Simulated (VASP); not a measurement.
# Ge (Fd-3m) in VASP: single point with PBEsol

Aim: the single point of Ge with PBEsol.

Everything below comes from runs of VASP 6.6.1. Logs are shortened: lines on timing, memory, paths and dates and some standing lists are left out, and cuts for length are marked.

## (1) The cell of the first run

Symmetry: Fd-3m, No. 227, cubic system. The conventional cell has a = 5.676 Å, b = 5.676 Å, c = 5.676 Å, α = 90.00°, β = 90.00°, γ = 90.00°. Within 3.2 Å of Ge (site symmetry -43m) lie 4 Ge at 2.46 Å.

## (2) Single point, PBEsol

Contents of INCAR:

```
SYSTEM = Ge
PREC = Accurate ; ENCUT = 500
EDIFF = 1E-6 ; ISMEAR = 0
SIGMA = 0.1 ; LREAL = .FALSE.
LASPH = .TRUE. ; NELM = 120
ALGO = Normal ; ISIF = 2
LWAVE = .FALSE. ; LCHARG = .TRUE.
GGA = PS ; LELF = .TRUE.
LVHAR = .TRUE. ; NBANDS = 21
GGA_COMPAT = .FALSE.
```

Contents of KPOINTS:

```
regular mesh
0
G
  12 12 12
  0 0 0
```

Contents of POSCAR:

```
Ge
1.0
    0.0000000000      2.8378824550      2.8378824550
    2.8378824550      0.0000000000      2.8378824550
    2.8378824550      2.8378824550      0.0000000000
Ge
2
Direct
    0.0000000000      0.0000000000      0.0000000000
    0.2500000000      0.2500000000      0.2500000000
```

Potentials or basis: VASP PAW PBE potentials, release 64 (Ge_d).

The run is started by

```
cat potpaw_PBE.64/Ge_d/POTCAR > POTCAR
mpirun -np 1 vasp_std > vasp.out
```

OUTCAR:

```text
SYSTEM = Ge
   PREC = Accurate
   ENCUT = 500
   EDIFF = 1E-6
   ISMEAR = 0
   LREAL = .FALSE.
   LASPH = .TRUE.
   NELM = 120
   ISIF = 2
   GGA = PS

 ion  position               nearest neighbor table
   1  0.000  0.000  0.000-   2 2.46   2 2.46   2 2.46   2 2.46
   2  0.250  0.250  0.250-   1 2.46   1 2.46   1 2.46   1 2.46

  LATTYP: Found a face centered cubic cell.
 ALAT       =     5.6757649100

  Lattice vectors:

 A1 = (   0.0000000000,   2.8378824550,   2.8378824550)
 A2 = (   2.8378824550,   0.0000000000,   2.8378824550)
 A3 = (   2.8378824550,   2.8378824550,   0.0000000000)

Analysis of symmetry for initial positions (statically):
=====================================================================
 Subroutine PRICEL returns:
 Original cell was already a primitive cell.

 Routine SETGRP: Setting up the symmetry group for a
 face centered cubic supercell.

 Subroutine GETGRP returns: Found 48 space group operations
 (whereof 24 operations were pure point group operations)
 out of a pool of 48 trial point group operations.

The static configuration has the point symmetry T_d .
 The point group associated with its full space group is O_h .

Analysis of symmetry for dynamics (positions and initial velocities):
=====================================================================
 Subroutine PRICEL returns:
 Original cell was already a primitive cell.

 Routine SETGRP: Setting up the symmetry group for a
 face centered cubic supercell.

 Subroutine GETGRP returns: Found 48 space group operations
 (whereof 24 operations were pure point group operations)
 out of a pool of 48 trial point group operations.

The dynamic configuration has the point symmetry T_d .
 The point group associated with its full space group is O_h .

 Subroutine INISYM returns: Found 48 space group operations
 (whereof 24 operations are pure point group operations),
 and found     1 'primitive' translations

----------------------------------------------------------------------------------------

                                     Primitive cell

  volume of cell :      45.7102

  direct lattice vectors                    reciprocal lattice vectors
     0.000000000  2.837882455  2.837882455    -0.176187706  0.176187706  0.176187706
     2.837882455  0.000000000  2.837882455     0.176187706 -0.176187706  0.176187706
     2.837882455  2.837882455  0.000000000     0.176187706  0.176187706 -0.176187706

  length of vectors
     4.013371856  4.013371856  4.013371856     0.305166059  0.305166059  0.305166059

  position of ions in fractional coordinates (direct lattice)
     0.000000000  0.000000000  0.000000000
     0.250000000  0.250000000  0.250000000

  ion indices of the primitive-cell ions
   primitive index   ion index
                 1           1
                 2           2

----------------------------------------------------------------------------------------

 KPOINTS: regular mesh

Automatic generation of k-mesh.
 Grid dimensions read from file:
 generate k-points for:   12   12   12

 Generating k-lattice:

  Cartesian coordinates                     Fractional coordinates (reciprocal lattice)
    -0.014682309  0.014682309  0.014682309     0.083333333  0.000000000  0.000000000
     0.014682309 -0.014682309  0.014682309     0.000000000  0.083333333  0.000000000
     0.014682309  0.014682309 -0.014682309     0.000000000  0.000000000  0.083333333

  Length of vectors
     0.025430505  0.025430505  0.025430505

  Shift w.r.t. Gamma in fractional coordinates (k-lattice)
     0.000000000  0.000000000  0.000000000

 Subroutine IBZKPT returns following result:
 ===========================================

 Found     72 irreducible k-points:

 Following reciprocal coordinates:
            Coordinates               Weight
  0.000000  0.000000  0.000000      1.000000
  0.083333  0.000000  0.000000      8.000000
  0.166667  0.000000  0.000000      8.000000
  0.250000  0.000000  0.000000      8.000000
  0.333333  0.000000  0.000000      8.000000
  0.416667  0.000000  0.000000      8.000000
[... 16 lines left out ...]
  0.500000  0.166667  0.000000     24.000000
 -0.416667  0.166667  0.000000     24.000000
 [... further k-points ...]
   k-points           NKPTS =     72   k-points in BZ     NKDIM =     72   number of bands    NBANDS=     21
   number of dos      NEDOS =    301   number of ions     NIONS =      2
   total plane-waves  NPLWV =  27000
   dimension x,y,z NGX =    30 NGY =   30 NGZ =   30
   dimension x,y,z NGXF=    60 NGYF=   60 NGZF=   60
   ions per type =               2
   NGX,Y,Z   is equivalent  to a cutoff of  12.43, 12.43, 12.43 a.u.
   NGXF,Y,Z  is equivalent  to a cutoff of  24.85, 24.85, 24.85 a.u.
 SYSTEM =  Ge
   PREC   = accura    normal or accurate (medium, high low for compatibility)
   ISTART =      0    job   : 0-new  1-cont  2-samecut
   ICHARG =      2    charge: 1-file 2-atom 10-const
   ISPIN  =      1    spin polarized calculation?
   LNONCOLLINEAR =      F non collinear calculations
   LSORBIT =      F    spin-orbit coupling
   LASPH  =      T    aspherical Exc in radial PAW
   ENCUT  =  500.0 eV  36.75 Ry    6.06 a.u.   7.32  7.32  7.32*2*pi/ulx,y,z
   NELM   =    120;   NELMIN=  2; NELMDL= -5     # of ELM steps
   EDIFF  = 0.1E-05   stopping-criterion for ELM
   LREAL  =      F    real-space projection
   EDIFFG = 0.1E-04   stopping-criterion for IOM
   NSW    =      0    number of steps for IOM
   IBRION =     -1    ionic relax: 0-MD 1-quasi-New 2-CG
   NFREE  =      0    steps in history (QN), initial steepest desc. (CG)
   ISIF   =      2    stress and relaxation
   ISYM   =      2    0-nonsym 1-usesym 2-fastsym
   POTIM  = 0.5000    time-step for ionic-motion
   TEBEG  =    0.0;   TEEND  =   0.0 temperature during run
   PSTRESS=    0.0 pullay stress
   NELECT =      28.0000    total number of electrons
   NUPDOWN=      -1.0000    fix difference up-down
   EMIN   =  10.00;   EMAX   =-10.00  energy-range for DOS
   EFERMI =   0.00;   METHOD = LEGACY
   ISMEAR =     0;   SIGMA  =   0.10  broadening in eV -4-tet -1-fermi 0-gaus
   EFERMI_NEDOS =   21; number of points for ismear=-14 and -15
   IALGO  =     38    algorithm
   IMIX   =      4    mixing-type and parameters
     AMIX     =   0.40;   BMIX     =  1.00
     AMIX_MAG =   1.60;   BMIX_MAG =  1.00
  volume/ion in A,a.u.               =      22.86       154.23
  Fermi-wavevector in a.u.,A,eV,Ry     =   1.390347  2.627374 26.300931  1.933064
  Thomas-Fermi vector in A             =   2.514290
   LORBIT       =      0    0 simple, 1 ext, 2 COOP (PROOUT), +10 PAW based schemes
   GGA     = PS    functional components
   LHFCALC =     F    Hartree Fock is set to
   AEXX    =    0.0000 exact exchange contribution
   IVDW    =     0    specifies the selected vdW correction
   LEPSILON=     F    determine dielectric tensor
   LRPA    =     F    only Hartree local field effects (RPA)
 non-spin polarized calculation
 Gauss-broadening in eV      SIGMA  =   0.10
  energy-cutoff  :      500.00
  volume of cell :       45.71
 maximum number of plane-waves:      1211
 NGX is ok and might be reduce to    30

 number of electron      28.0000014 magnetization

 Free energy of the ion-electron system (eV)
  ---------------------------------------------------
  ext. energy  EPLUGINS =         0.00000000
  ---------------------------------------------------
  free energy    TOTEN  =        -9.87352237 eV

  energy without entropy =       -9.87327062  energy(sigma->0) =       -9.87339649

 E-fermi :   4.7779     XC(G=0): -10.0839

 val. band max:        4.7691120468   @ k =   0.0000   0.0000   0.0000
 cond. band min:       4.8629448366   @ k =   0.5000   0.0000   0.0000
 fundamental gap:      0.0938327898
 Fermi energy:         4.7778648142

 k-point     1 :       0.0000    0.0000    0.0000
  band No.  band energies     occupation
      1     -19.9800      2.00000
      2     -19.9800      2.00000
      3     -19.9800      2.00000
      4     -19.9440      2.00000
      5     -19.9440      2.00000
      6     -19.7371      2.00000
[... 13 lines left out ...]
     20      14.2239      0.00000
     21      14.2239      0.00000

 k-point     2 :       0.0833    0.0000    0.0000
  band No.  band energies     occupation
      1     -19.9841      2.00000
      2     -19.9841      2.00000
      3     -19.9788      2.00000
      4     -19.9384      2.00000
      5     -19.9384      2.00000
      6     -19.7438      2.00000
[... 13 lines left out ...]
     20      13.6288      0.00000
     21      13.6288      0.00000

 k-point     3 :       0.1667    0.0000    0.0000
  band No.  band energies     occupation
      1     -19.9916      2.00000
      2     -19.9916      2.00000
      3     -19.9757      2.00000
      4     -19.9270      2.00000
      5     -19.9270      2.00000
      6     -19.7539      2.00000
[... 13 lines left out ...]
     20      13.0605      0.00000
     21      13.0605      0.00000

 k-point     4 :       0.2500    0.0000    0.0000
  band No.  band energies     occupation
      1     -19.9977      2.00000
      2     -19.9977      2.00000
      3     -19.9714      2.00000
      4     -19.9161      2.00000
      5     -19.9161      2.00000
      6     -19.7625      2.00000
[... 13 lines left out ...]
     20      13.0367      0.00000
     21      13.0367      0.00000

 k-point     5 :       0.3333    0.0000    0.0000
  band No.  band energies     occupation
      1     -20.0016      2.00000
      2     -20.0016      2.00000
      3     -19.9670      2.00000
      4     -19.9083      2.00000
      5     -19.9083      2.00000
      6     -19.7680      2.00000
[... 13 lines left out ...]
     20      13.6737      0.00000
     21      13.6737      0.00000
[... 382 lines left out ...]
     20      14.3290      0.00000
     21      14.9926      0.00000

 k-point    22 :       0.4167    0.1667    0.0000
  band No.  band energies     occupation
      1     -20.0163      2.00000
      2     -20.0039      2.00000
      3     -19.9568      2.00000
      4     -19.8985      2.00000
      5     -19.8782      2.00000
      6     -19.8138      2.00000
[... 13 lines left out ...]
     20      14.8579      0.00000
     21      15.8554      0.00000

 k-point    23 :       0.5000    0.1667    0.0000
  band No.  band energies     occupation
      1     -20.0202      2.00000
      2     -20.0073      2.00000
      3     -19.9462      2.00000
      4     -19.8898      2.00000
      5     -19.8816      2.00000
      6     -19.8070      2.00000
[... 13 lines left out ...]
     20      15.6233      0.00000
     21      15.9125      0.00000

 k-point    24 :      -0.4167    0.1667    0.0000
  band No.  band energies     occupation
      1     -20.0204      2.00000
      2     -20.0098      2.00000
      3     -19.9406      2.00000
      4     -19.8907      2.00000
      5     -19.8836      2.00000
      6     -19.7937      2.00000
[... 13 lines left out ...]
     20      14.3692      0.00000
     21      14.9440      0.00000

 [... further k-points ...]

------------------------ aborting loop because EDIFF is reached ----------------------------------------

  FORCE on cell =-STRESS in cart. coord.  units (eV):
  Direction    XX          YY          ZZ          XY          YZ          ZX
  --------------------------------------------------------------------------------------
  -------------------------------------------------------------------------------------
  Total       -0.1380277     -0.1380277     -0.1380277      0.0000000      0.0000000     -0.0000000
  in kB       -4.8379736     -4.8379736     -4.8379736      0.0000000      0.0000000     -0.0000000
  external PRESSURE =      -4.8379736 kB  Pullay stress =       0.0000000 kB

 VOLUME and BASIS-vectors are now :
 -----------------------------------------------------------------------------
  energy-cutoff  :      500.00
  volume of cell :       45.71
      direct lattice vectors                 reciprocal lattice vectors
     0.000000000  2.837882455  2.837882455    -0.176187706  0.176187706  0.176187706
     2.837882455  0.000000000  2.837882455     0.176187706 -0.176187706  0.176187706
     2.837882455  2.837882455  0.000000000     0.176187706  0.176187706 -0.176187706

 POSITION                                       TOTAL-FORCE (eV/Angst)
 -----------------------------------------------------------------------------------
      0.00000      0.00000      0.00000        -0.000000     -0.000000      0.000000
      1.41894      1.41894      1.41894         0.000000      0.000000     -0.000000
 -----------------------------------------------------------------------------------
    total drift:                                0.000000     -0.000000      0.000000

  FREE ENERGIE OF THE ION-ELECTRON SYSTEM (eV)
  ---------------------------------------------------
  free  energy   TOTEN  =        -9.8735223683 eV

  energy  without entropy=       -9.8732706216  energy(sigma->0) =       -9.87339649
```

Wall time 53 s (1 thread of Intel Xeon 8481C, shared host); peak memory 0.2 GiB.

Results:

| Item | Value |
| --- | --- |
| Free energy | -9.8735 eV |
| Pressure | -0.5 GPa |
| Band gap on the k mesh | zero (filled and empty bands touch) |

Caveat: semilocal functionals underestimate gaps, and a narrow one can read as zero; the PAW data sets were made with another functional, which shifts forces and pressure a little.

The gap in the log of VASP goes by the Fermi energy; the results here count the filled bands.